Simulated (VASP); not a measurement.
# La2O3 (P-3m1) in VASP: a series of runs, part 2 of 2

VASP 6.6.1. Earlier steps stand in the parts before.

**3. Relaxation of cell and atoms, PBE**

This run uses another cell than the first one, of 16.36 Å³/atom.

Contents of INCAR:

```
SYSTEM = La2O3
ALGO     = Normal         ! electronic algorithm
EDIFF    = 1E-7           ! SCF threshold, eV
EDIFFG   = -0.002         ! ionic threshold
ENCUT    = 600            ! plane-wave cutoff, eV
GGA      = PE             ! functional
GGA_COMPAT= .FALSE.      
IBRION   = 2              ! ionic algorithm
ISIF     = 3              ! what is computed and relaxed
ISMEAR   = 0              ! smearing method
LASPH    = .TRUE.         ! aspherical terms in the spheres
LCHARG   = .FALSE.        ! write CHGCAR
LMAXMIX  = 6              ! l up to which the mixer works
LREAL    = .FALSE.        ! projectors in reciprocal space
LWAVE    = .FALSE.        ! write WAVECAR
NELM     = 200            ! most SCF steps
NELMIN   = 4            
NSW      = 100            ! ionic steps
PREC     = Accurate       ! precision mode
SIGMA    = 0.02           ! smearing width, eV
```

Contents of KPOINTS:

```
k-points
0
G
  9 9 6
  0 0 0
```

Contents of POSCAR:

```
La2O3
1.0
    3.9307778780      0.0000000000      0.0000000000
   -1.9653889390      3.4041534990      0.0000000000
    0.0000000000      0.0000000000      6.1119535200
La O
2 3
Direct
    0.6666666700      0.3333333300      0.7537643200
    0.3333333300      0.6666666700      0.2462356800
    0.6666666700      0.3333333300      0.3541093500
    0.3333333300      0.6666666700      0.6458906500
    0.0000000000      0.0000000000      0.0000000000
```

Potentials or basis: VASP PAW PBE potentials, release 64 (La, O).

Run with:

```bash
$ cat potpaw_PBE.64/La/POTCAR potpaw_PBE.64/O/POTCAR > POTCAR
$ mpirun -np 1 vasp_std > vasp.out
```

OUTCAR:

```text
SYSTEM = La2O3
   EDIFF = 1E-7
   EDIFFG = -0.002
   ENCUT = 600
   GGA = PE
   IBRION = 2
   ISIF = 3
   ISMEAR = 0
   LASPH = .TRUE.
   LREAL = .FALSE.
   NELM = 200
   NELMIN = 4
   NSW = 100
   PREC = Accurate

 ion  position               nearest neighbor table
   1  0.667  0.333  0.754-   4 2.36   4 2.36   4 2.36   3 2.44   5 2.72   5 2.72   5 2.72
   2  0.333  0.667  0.246-   3 2.36   3 2.36   3 2.36   4 2.44   5 2.72   5 2.72   5 2.72
   3  0.667  0.333  0.354-   2 2.36   2 2.36   2 2.36   1 2.44
   4  0.333  0.667  0.646-   1 2.36   1 2.36   1 2.36   2 2.44
   5  0.000  0.000  0.000-   1 2.72   2 2.72   1 2.72   2 2.72   1 2.72   2 2.72

  LATTYP: Found a hexagonal cell.
 ALAT       =     3.9307778780
 C/A-ratio  =     1.5548966921

  Lattice vectors:

 A1 = (   3.9307778780,   0.0000000000,   0.0000000000)
 A2 = (  -1.9653889390,   3.4041534990,   0.0000000000)
 A3 = (   0.0000000000,   0.0000000000,   6.1119535200)

Analysis of symmetry for initial positions (statically):
=====================================================================
 Subroutine PRICEL returns:
 Original cell was already a primitive cell.

 Routine SETGRP: Setting up the symmetry group for a
 hexagonal supercell.

 Subroutine GETGRP returns: Found 12 space group operations
 (whereof 12 operations were pure point group operations)
 out of a pool of 24 trial point group operations.

The static configuration has the point symmetry D_3d.

Analysis of symmetry for dynamics (positions and initial velocities):
=====================================================================
 Subroutine PRICEL returns:
 Original cell was already a primitive cell.

 Routine SETGRP: Setting up the symmetry group for a
 hexagonal supercell.

 Subroutine GETGRP returns: Found 12 space group operations
 (whereof 12 operations were pure point group operations)
 out of a pool of 24 trial point group operations.

[... 146 lines left out ...]

 number of electron      40.0000000 magnetization

 Free energy of the ion-electron system (eV)
  ---------------------------------------------------
  ext. energy  EPLUGINS =         0.00000000
  ---------------------------------------------------
  free energy    TOTEN  =       -41.82527127 eV

  energy without entropy =      -41.82527127  energy(sigma->0) =      -41.82527127

------------------------ aborting loop because EDIFF is reached ----------------------------------------

  FORCE on cell =-STRESS in cart. coord.  units (eV):
  Direction    XX          YY          ZZ          XY          YZ          ZX
  --------------------------------------------------------------------------------------
  -------------------------------------------------------------------------------------
  Total        0.6910221      0.6910221      0.8614616      0.0000000     -0.0000000      0.0000000
  in kB       13.5373871     13.5373871     16.8763625      0.0000000     -0.0000000      0.0000000
  external PRESSURE =      14.6503789 kB  Pullay stress =       0.0000000 kB
[... 98 lines left out ...]
  FREE ENERGIE OF THE ION-ELECTRON SYSTEM (eV)
  ---------------------------------------------------
  free  energy   TOTEN  =       -41.8296009438 eV

  energy  without entropy=      -41.8296009438  energy(sigma->0) =      -41.82960094

[... ionic steps 4 to 12 ...]

--------------------------------------- Ionic step       13  -------------------------------------------

 number of electron      40.0000000 magnetization

------------------------ aborting loop because EDIFF is reached ----------------------------------------
[... 73 lines left out ...]
--------------------------------------- Ionic step       15  -------------------------------------------

 number of electron      40.0000000 magnetization

 Free energy of the ion-electron system (eV)
  ---------------------------------------------------
  ext. energy  EPLUGINS =         0.00000000
  ---------------------------------------------------
  free energy    TOTEN  =       -41.83096521 eV

  energy without entropy =      -41.83096521  energy(sigma->0) =      -41.83096521

 E-fermi :   6.0010     XC(G=0): -10.4016

 val. band max:        5.8216871266   @ k =   0.4444   0.0000   0.5000
 cond. band min:       9.7012395288   @ k =   0.3333   0.3333   0.0000
 fundamental gap:      3.8795524022
 Fermi energy:         6.0009604541

 k-point     1 :       0.0000    0.0000    0.0000
  band No.  band energies     occupation
      1     -24.0162      2.00000
      2     -23.7938      2.00000
      3     -11.0547      2.00000
      4      -9.8255      2.00000
      5      -9.3656      2.00000
      6      -7.4788      2.00000
[... 637 lines left out ...]
     23      10.8083      0.00000
     24      10.9712      0.00000

 [... further k-points ...]

------------------------ aborting loop because EDIFF is reached ----------------------------------------

  FORCE on cell =-STRESS in cart. coord.  units (eV):
  Direction    XX          YY          ZZ          XY          YZ          ZX
  --------------------------------------------------------------------------------------
  -------------------------------------------------------------------------------------
  Total       -0.0013459     -0.0013459     -0.0042717      0.0000000     -0.0000000      0.0000000
  in kB       -0.0260011     -0.0260011     -0.0825235      0.0000000     -0.0000000      0.0000000
  external PRESSURE =      -0.0448419 kB  Pullay stress =       0.0000000 kB
[... 20 lines left out ...]
  FREE ENERGIE OF THE ION-ELECTRON SYSTEM (eV)
  ---------------------------------------------------
  free  energy   TOTEN  =       -41.8309652072 eV

  energy  without entropy=      -41.8309652072  energy(sigma->0) =      -41.83096521

 reached required accuracy - stopping structural energy minimisation
```

OSZICAR:

```text
N       E                     dE             d eps       ncg     rms          rms(c)
DAV:   1     0.489267612974E+03    0.48927E+03   -0.17238E+04  3016   0.284E+03
DAV:   2     0.965643080786E+02   -0.39270E+03   -0.38705E+03  4376   0.418E+02
[... 135 lines left out ...]
DAV:   1    -0.418309749804E+02   -0.12619E-04   -0.71566E-04  5072   0.243E-01    0.229E-02
DAV:   2    -0.418309663144E+02    0.86660E-05   -0.57861E-05  4736   0.619E-02    0.719E-03
DAV:   3    -0.418309647306E+02    0.15838E-05   -0.58012E-06  5392   0.311E-02    0.302E-03
DAV:   4    -0.418309647073E+02    0.23300E-07   -0.16210E-06  5600   0.124E-02    0.915E-04
DAV:   5    -0.418309648810E+02   -0.17371E-06   -0.79600E-08  2992   0.348E-03    0.570E-04
DAV:   6    -0.418309651621E+02   -0.28111E-06   -0.54128E-08  2456   0.356E-03    0.214E-04
DAV:   7    -0.418309652072E+02   -0.45111E-07   -0.23364E-08  1688   0.313E-03
  15 F= -.41830965E+02 E0= -.41830965E+02  d E =-.892451E-06
```

CONTCAR:

```text
La2O3
   1.00000000000000
     3.9366492258532322    0.0000000000000000    0.0000000000000000
    -1.9683246129266161    3.4092382353954354    0.0000000000000000
     0.0000000000000000   -0.0000000000000000    6.1794226920241604
  La              O
     2     3
Direct
     0.6666666699999979    0.3333333300000021    0.7527243424553063
     0.3333333300000021    0.6666666699999979    0.2472756575446937
     0.6666666699999979    0.3333333300000021    0.3545919366353537
     0.3333333300000021    0.6666666699999979    0.6454080633646464
     0.0000000000000000    0.0000000000000000    0.0000000000000000

  0.00000000E+00  0.00000000E+00  0.00000000E+00
  0.00000000E+00  0.00000000E+00  0.00000000E+00
  0.00000000E+00  0.00000000E+00  0.00000000E+00
  0.00000000E+00  0.00000000E+00  0.00000000E+00
  0.00000000E+00  0.00000000E+00  0.00000000E+00
```

Wall time 40 min (1 thread of AMD EPYC 9755, shared host); peak memory 0.29 GiB.

Results:

```yaml
Free_energy: -41.8310 eV
Relaxed_volume: 16.59 Å³/atom
Relaxed_cell: a = 3.937 Å, b = 3.937 Å, c = 6.179 Å, α = 90.00°, β = 90.00°, γ = 120.00°
Space_group_after_relaxing_to_0.1_Å: P-3m1 (No. 164)
Energy_gained_by_relaxing: 1.1 meV/atom
Ionic_steps: 15
Pressure_after_relaxing: 0.0 GPa
Band_gap_on_the_k_mesh: 3.88 eV (least direct gap 3.98 eV)
```

The path:
```csv
step,energy change (eV),largest force (eV/Å),pressure (GPa),volume (Å³)
1,0.0000,0.0119,1.47,81.78
2,-0.0010,0.1561,-1.29,83.57
3,-0.0043,0.0844,-0.04,82.73
4,-0.0052,0.0179,-0.02,82.83
5,-0.0054,0.0298,-0.01,82.89
6,-0.0056,0.0218,0.00,82.90
7,-0.0056,0.0155,0.00,82.91
8,-0.0056,0.0146,0.00,82.91
9,-0.0057,0.0087,0.01,82.92
10,-0.0057,0.0027,0.02,82.92
11,-0.0057,0.0036,0.02,82.92
12,-0.0057,0.0040,0.01,82.92
13,-0.0057,0.0033,0.02,82.92
14,-0.0057,0.0041,-0.04,82.95
15,-0.0057,0.0008,0.00,82.93
```

Final structure:
```xyz
5
Lattice="3.9366 0.0000 0.0000 -1.9683 3.4092 0.0000 0.0000 0.0000 6.1794" Properties=species:S:1:pos:R:3 pbc="T T T"
La    1.9683    1.1364    4.6514
La    0.0000    2.2728    1.5280
O     1.9683    1.1364    2.1912
O     0.0000    2.2728    3.9882
O     0.0000    0.0000    0.0000
```

Caveat: spin-orbit coupling is left out, which moves the levels of the heavy elements. A k mesh can miss the band edges.
